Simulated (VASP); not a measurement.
# KCl (Fm-3m) in VASP: further runs, part 2 of 2

VASP 6.6.1. Earlier steps stand in the parts before.

## 5. Single point, r2SCAN (strain +0.080 along x and y, +0.080 along z)

Contents of POSCAR:

```
KCl
1.0
    0.0000000000      3.4085880000      3.4085880000
    3.4085880000      0.0000000000      3.4085880000
    3.4085880000      3.4085880000      0.0000000000
K Cl
1 1
Direct
    0.0000000000      0.0000000000      0.0000000000
    0.5000000000      0.5000000000      0.5000000000
```

Contents of INCAR.step1:

```
ALGO = Normal ; EDIFF = 1E-5
ENCUT = 550 ; GGA = PE
GGA_COMPAT = False ; ISMEAR = 0
LASPH = True ; LCHARG = False
LREAL = False ; LWAVE = True
NBANDS = 15 ; NELM = 120
PREC = Accurate ; SIGMA = 0.05
```

Contents of INCAR.step2:

```
ALGO = Normal ; EDIFF = 1E-6
ENCUT = 550 ; GGA_COMPAT = False
ISIF = 2 ; ISMEAR = 0
ISTART = 1 ; LASPH = True
LCHARG = False ; LMIXTAU = True
LREAL = False ; LWAVE = False
METAGGA = R2SCAN ; NBANDS = 15
NELM = 120 ; PREC = Accurate
SIGMA = 0.05
```

Contents of KPOINTS:

```
k-points
0
Gamma
  6 6 6
```

Potentials or basis: VASP PAW PBE potentials, release 64 (K_sv, Cl).

Launch:

```bash
cat potpaw_PBE.64/K_sv/POTCAR potpaw_PBE.64/Cl/POTCAR > POTCAR
cp INCAR.step1 INCAR
mpirun -np 1 vasp_std > vasp.out
cp INCAR.step2 INCAR
mpirun -np 1 vasp_std > vasp.out
```

OUTCAR:

```text
EDIFF = 1E-6
   ENCUT = 550
   ISIF = 2
   ISMEAR = 0
   ISTART = 1
   LASPH = True
   LREAL = False
   METAGGA = R2SCAN
   NELM = 120
   PREC = Accurate

 ion  position               nearest neighbor table
   1  0.000  0.000  0.000-
   2  0.500  0.500  0.500-

  LATTYP: Found a face centered cubic cell.
 ALAT       =     6.8171760000

  Lattice vectors:

 A1 = (   0.0000000000,   3.4085880000,   3.4085880000)
 A2 = (   3.4085880000,   0.0000000000,   3.4085880000)
 A3 = (   3.4085880000,   3.4085880000,   0.0000000000)

Analysis of symmetry for initial positions (statically):
=====================================================================
 Subroutine PRICEL returns:
 Original cell was already a primitive cell.

 Routine SETGRP: Setting up the symmetry group for a
 face centered cubic supercell.

 Subroutine GETGRP returns: Found 48 space group operations
 (whereof 48 operations were pure point group operations)
 out of a pool of 48 trial point group operations.

The static configuration has the point symmetry O_h .

Analysis of symmetry for dynamics (positions and initial velocities):
=====================================================================
 Subroutine PRICEL returns:
 Original cell was already a primitive cell.

 Routine SETGRP: Setting up the symmetry group for a
 face centered cubic supercell.

 Subroutine GETGRP returns: Found 48 space group operations
 (whereof 48 operations were pure point group operations)
 out of a pool of 48 trial point group operations.

The dynamic configuration has the point symmetry O_h .

 Subroutine INISYM returns: Found 48 space group operations
 (whereof 48 operations are pure point group operations),
 and found     1 'primitive' translations

[... 111 lines left out ...]
   LHFCALC =     F    Hartree Fock is set to
   AEXX    =    0.0000 exact exchange contribution
   IVDW    =     0    specifies the selected vdW correction
   LEPSILON=     F    determine dielectric tensor
   LRPA    =     F    only Hartree local field effects (RPA)
 non-spin polarized calculation
 Gauss-broadening in eV      SIGMA  =   0.05
  energy-cutoff  :      550.00
  volume of cell :       79.21
 maximum number of plane-waves:      2336
 NGX is ok and might be reduce to    40
   NGX = 19   NGY = 19   NGZ = 19

 number of electron      15.9999999 magnetization

 Free energy of the ion-electron system (eV)
  ---------------------------------------------------
  ext. energy  EPLUGINS =         0.00000000
  ---------------------------------------------------
  free energy    TOTEN  =       -16.33866633 eV

  energy without entropy =      -16.33866633  energy(sigma->0) =      -16.33866633

 E-fermi :  -2.7883     XC(G=0):  -6.9204

 val. band max:       -3.0353848723   @ k =   0.0000   0.0000   0.0000
 cond. band min:       2.0596983960   @ k =   0.0000   0.0000   0.0000
 fundamental gap:      5.0950832682
 Fermi energy:        -2.7882853324

 k-point     1 :       0.0000    0.0000    0.0000
  band No.  band energies     occupation
      1     -31.9677      2.00000
      2     -15.4866      2.00000
      3     -14.6495      2.00000
      4     -14.6495      2.00000
      5     -14.6495      2.00000
      6      -3.0354      2.00000
      7      -3.0354      2.00000
      8      -3.0354      2.00000
      9       2.0597      0.00000
     10       5.7973      0.00000
     11       5.7973      0.00000
     12       5.7973      0.00000
     13       6.7065      0.00000
     14       6.7065      0.00000
[... 257 lines left out ...]
      2     -15.4758      2.00000
      3     -14.6926      2.00000
      4     -14.6775      2.00000
      5     -14.6158      2.00000
      6      -3.4606      2.00000
      7      -3.3020      2.00000
      8      -3.2994      2.00000
      9       4.5927      0.00000
     10       5.6879      0.00000
     11       5.7794      0.00000
     12       6.9934      0.00000
     13       8.0083      0.00000
     14       8.5359      0.00000
     15       8.7896      0.00000

------------------------ aborting loop because EDIFF is reached ----------------------------------------

  FORCE on cell =-STRESS in cart. coord.  units (eV):
  Direction    XX          YY          ZZ          XY          YZ          ZX
  --------------------------------------------------------------------------------------
  -------------------------------------------------------------------------------------
  Total       -1.2714440     -1.2714440     -1.2714440      0.0000000      0.0000000      0.0000000
  in kB      -25.7190128    -25.7190128    -25.7190128      0.0000000      0.0000000      0.0000000
  external PRESSURE =     -25.7190128 kB  Pullay stress =       0.0000000 kB

 VOLUME and BASIS-vectors are now :
 -----------------------------------------------------------------------------
  energy-cutoff  :      550.00
  volume of cell :       79.21
      direct lattice vectors                 reciprocal lattice vectors
     0.000000000  3.408588000  3.408588000    -0.146688306  0.146688306  0.146688306
     3.408588000  0.000000000  3.408588000     0.146688306 -0.146688306  0.146688306
     3.408588000  3.408588000  0.000000000     0.146688306  0.146688306 -0.146688306

 POSITION                                       TOTAL-FORCE (eV/Angst)
 -----------------------------------------------------------------------------------
      0.00000      0.00000      0.00000         0.000000      0.000000      0.000000
      3.40859      3.40859      3.40859        -0.000000     -0.000000     -0.000000
 -----------------------------------------------------------------------------------
    total drift:                                0.000000     -0.000000      0.000000

  FREE ENERGIE OF THE ION-ELECTRON SYSTEM (eV)
  ---------------------------------------------------
  free  energy   TOTEN  =       -16.3386663284 eV

  energy  without entropy=      -16.3386663284  energy(sigma->0) =      -16.33866633
```

OSZICAR.step1:

```text
N       E                     dE             d eps       ncg     rms          rms(c)
DAV:   1     0.106460930793E+03    0.10646E+03   -0.70436E+03   480   0.960E+02
DAV:   2     0.653434070742E+00   -0.10581E+03   -0.97567E+02   643   0.231E+02
DAV:   3    -0.680527848413E+01   -0.74587E+01   -0.74198E+01   627   0.551E+01
DAV:   4    -0.709448369473E+01   -0.28921E+00   -0.28904E+00   777   0.956E+00
DAV:   5    -0.709590196733E+01   -0.14183E-02   -0.14182E-02   676   0.757E-01    0.273E+00
DAV:   6    -0.671732702202E+01    0.37857E+00   -0.53537E-01   606   0.327E+00    0.209E+00
DAV:   7    -0.669075444250E+01    0.26573E-01   -0.12584E-01   655   0.180E+00    0.131E+00
DAV:   8    -0.670483159674E+01   -0.14077E-01   -0.21967E-02   687   0.104E+00    0.222E-01
DAV:   9    -0.670589284178E+01   -0.10612E-02   -0.21151E-03   641   0.281E-01    0.122E-01
DAV:  10    -0.670668366395E+01   -0.79082E-03   -0.80712E-04   536   0.193E-01    0.300E-02
DAV:  11    -0.670669084546E+01   -0.71815E-05   -0.51746E-05   663   0.384E-02
   1 F= -.67066908E+01 E0= -.67066908E+01  d E =-.953754E-19
```

It took 73 s on 1 thread of Intel Xeon Platinum 8488C (Sapphire Rapids), shared host; peak memory 0.27 GiB.

What came out:

| Property | Result |
| --- | --- |
| Free energy | -16.3387 eV |
| Pressure | -2.6 GPa |
| Band gap on the k mesh | 5.10 eV |

Levels at points of the mesh, in eV from the valence-band top:
```csv
k point,band 5,band 6,band 7,band 8,band 9,band 10,band 11,band 12
"(0.00, 0.00, 0.00)",-11.61,0.00,0.00,0.00,5.10,8.83,8.83,8.83
"(0.50, 0.00, 0.00)",-11.48,-0.69,-0.18,-0.18,7.43,8.26,10.51,10.51
"(0.50, 0.50, 0.00)",-11.63,-0.50,-0.17,-0.17,7.12,8.17,9.33,10.58
```

Caveat: the cell differs from its parent crystal (strain +0.080 along x and y, +0.080 along z); the PAW data sets were made with another functional, which shifts forces and pressure a little.

## 6. The runs side by side

```csv
cell,gap on the mesh (eV),pressure (GPa)
"a = 4.106 Å, angles 60.0°, 2 atoms",6.67,8.5
"a = 4.285 Å, angles 60.0°, 2 atoms",6.26,2.9
"a = 4.642 Å, angles 60.0°, 2 atoms",5.41,-1.8
"a = 4.820 Å, angles 60.0°, 2 atoms",5.10,-2.6
```

Alike in all rows: task single point; level r2SCAN; potentials or basis VASP PAW PBE potentials, release 64 (K_sv, Cl); no spin polarisation; k mesh 6 × 6 × 6; cutoff (eV) 550; smearing gaussian 0.05 eV.

Caveats: the PAW data sets were made with another functional, which shifts forces and pressure a little; the cell stands under pressure (at least some runs).

Absolute energies hang on the potentials; compare differences alone.
